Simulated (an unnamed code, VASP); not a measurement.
## One calculation of TlGa, two programs

```
Tl Ga
1.0
     3.65214    0.00000    0.00000
    -1.82607    3.16285    0.00000
     0.00000    0.00000    5.86829
Tl Ga
1 1
Direct
  0.33333 0.66667 0.50000
  0.00000 0.00000 0.00000
```

Change from the starting cell: species swapped into the YEr type (P-6m2, No. 187).

Alike in both runs: task single point; functional PBE; k mesh 6 × 6 × 4; occupations gaussian, width 0.1 eV; no spin polarisation.

```csv
,VASP,unnamed code
version,VASP 6.6.1,unnamed code
potentials or method,"VASP PAW PBE potentials, release 64 (Tl_d, Ga_d)","scalar-relativistic, plane waves, PAW"
plane-wave cutoff (eV),520,420
valence electrons in the cell,26,26
```

```tsv
	VASP	unnamed code	unnamed code less VASP
gap on the k mesh at the Fermi level (eV)	none	none	-
pressure (GPa)	-4.7	-4.7	+0.05
traceless stress, the component that is largest in VASP (GPa)	0.64	0.63	-0.002
```

A gap of «none» marks a metal or a gap that the smearing closes.

Spin-orbit coupling is off throughout.

Cost of the runs:

- unnamed code: 1.4 s of wall time on 1 thread of an Intel Xeon Platinum 8488C (Sapphire Rapids), started by `dft run input.yaml --threads 1 --pin off --max-ram 2560MiB --backend cpu --events-out ev --progress --plain --runs-dir out`.

Each time is that of a single run on a shared host, so it is rough. A run may also have computed things that aren't shown. The unnamed code was a development build. These times show the scale of the cost.
